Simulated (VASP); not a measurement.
A run of VASP 6.6.1 is set up as follows.

File POSCAR:

```
BaTiO3
1.0
    4.0194532092      0.0000000000      0.0000000000
    0.0000000000      4.0194532092      0.0000000000
    0.0000000000      0.0000000000      4.0194532092
Ba O Ti
1 3 1
Direct
    0.0000000000      0.0000000000      0.0000000000
    0.5000000000      0.5000000000      0.0000000000
    0.0000000000      0.5000000000      0.5000000000
    0.5000000000      0.0000000000      0.5000000000
    0.5000000000      0.5000000000      0.5000000000
```

File INCAR.step1:

```
SYSTEM = BaTiO3
PREC = Accurate
ENCUT = 660
ISMEAR = 0
SIGMA = 0.02
LREAL = .FALSE.
LASPH = .TRUE.
NELM = 120
NBANDS = 28
GGA = PE
ALGO = Normal
EDIFF = 1E-5
LWAVE = .TRUE.
LCHARG = .FALSE.
GGA_COMPAT = .FALSE.
```

INCAR.step2

```
SYSTEM = BaTiO3
PREC = Accurate
ENCUT = 660
EDIFF = 1E-6
ISMEAR = 0
SIGMA = 0.02
LREAL = .FALSE.
LASPH = .TRUE.
NELM = 120
ALGO = Normal
ISIF = 2
LWAVE = .FALSE.
LCHARG = .FALSE.
METAGGA = R2SCAN
LMIXTAU = .TRUE.
NBANDS = 28
ISTART = 1
GGA_COMPAT = .FALSE.
```

The input KPOINTS:

```
regular mesh
0
G
  8 8 8
  0 0 0
```

Potentials or basis: VASP PAW PBE potentials, release 64 (Ba_sv, O, Ti_sv).

Launch:

```sh
$ cat potpaw_PBE.64/Ba_sv/POTCAR potpaw_PBE.64/O/POTCAR potpaw_PBE.64/Ti_sv/POTCAR > POTCAR
$ cp INCAR.step1 INCAR
$ mpirun -np 1 vasp_std > vasp.out
$ cp INCAR.step2 INCAR
$ mpirun -np 1 vasp_std > vasp.out
```

Task: Estimate the band gap on the k mesh.

Result: 2.11 eV (least direct gap 2.27 eV).

Task: What does it give for the pressure?

Result: -1.6 GPa.

Caveat: the PAW data sets were made with another functional, which shifts forces and pressure a little; spin-orbit coupling is left out, which moves the levels of the heavy elements. A k mesh can miss the band edges.

Run time: the r2SCAN single point behind this (5 atoms in its input) took 5.6 min of wall time on one MPI rank of Intel Xeon 8481C. The host was shared, so the time is rough.
